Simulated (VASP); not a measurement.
Input of a VASP 6.6.1 run:

Contents of INCAR:

```
SYSTEM = LiZn12
ALGO = Normal
EDIFF = 1E-6
ENCUT = 650
GGA = PE
GGA_COMPAT = .FALSE.
ISIF = 2
ISMEAR = -1
LASPH = .TRUE.
LCHARG = .FALSE.
LREAL = .FALSE.
LWAVE = .FALSE.
NBANDS = 86
NELM = 120
PREC = Accurate
SIGMA = 0.05
```

KPOINTS

```
k-points
0
G
  4 3 3
  0 0 0
```

Contents of POSCAR:

```
LiZn12
1.0
    5.3200000000      0.0000000000      0.0000000000
   -3.9900000000      6.9108830000      0.0000000000
    0.0000000000      0.0000000000      4.9369600000
Zn Li
12 1
Direct
    0.0246758349      0.0725878299     -0.1738237701
    0.2478797251      0.2284616886      0.3703118923
   -0.1518666503      0.2969439650      0.1851153341
    0.0770090106      0.4555187810      0.7266374449
   -0.0689270712      0.6875318248      0.0163175314
    0.1719568259      0.8255379233      0.5510237069
    0.3907472663     -0.0140462514      0.1015712098
    0.6148401150      0.1428532360      0.6480947790
    0.4678602985      0.3888410497     -0.0786356381
    0.7112267946      0.5243337212      0.4595252949
    0.5658160307      0.7593168630     -0.2527701257
    0.7912378115      0.9185601898      0.2882778066
    0.3271096872      0.6071908611      0.2402275894
```

Potentials or basis: VASP PAW PBE potentials, release 64 (Zn, Li_sv).

Launch:

```bash
$ cat potpaw_PBE.64/Zn/POTCAR potpaw_PBE.64/Li_sv/POTCAR > POTCAR
$ mpirun -np 1 vasp_std > vasp.out
```

(1) What does it give for the band gap on the k mesh?

(2) Predict the pressure.

(3) What does it give for the largest force?

Results:

(1) zero (an odd number of electrons rules out a gap without spin polarisation).

(2) 8.2 GPa.

(3) 0.208 eV/Å.

Caveat: the k points lie up to 0.42 Å⁻¹ apart, too coarse for converged energies and pressures of a metal.

The PBE single point behind this (13 atoms in its input) took 18 min (wall time) on one MPI rank of Intel Xeon 8259CL. The host was shared with other jobs, which can slow a run.
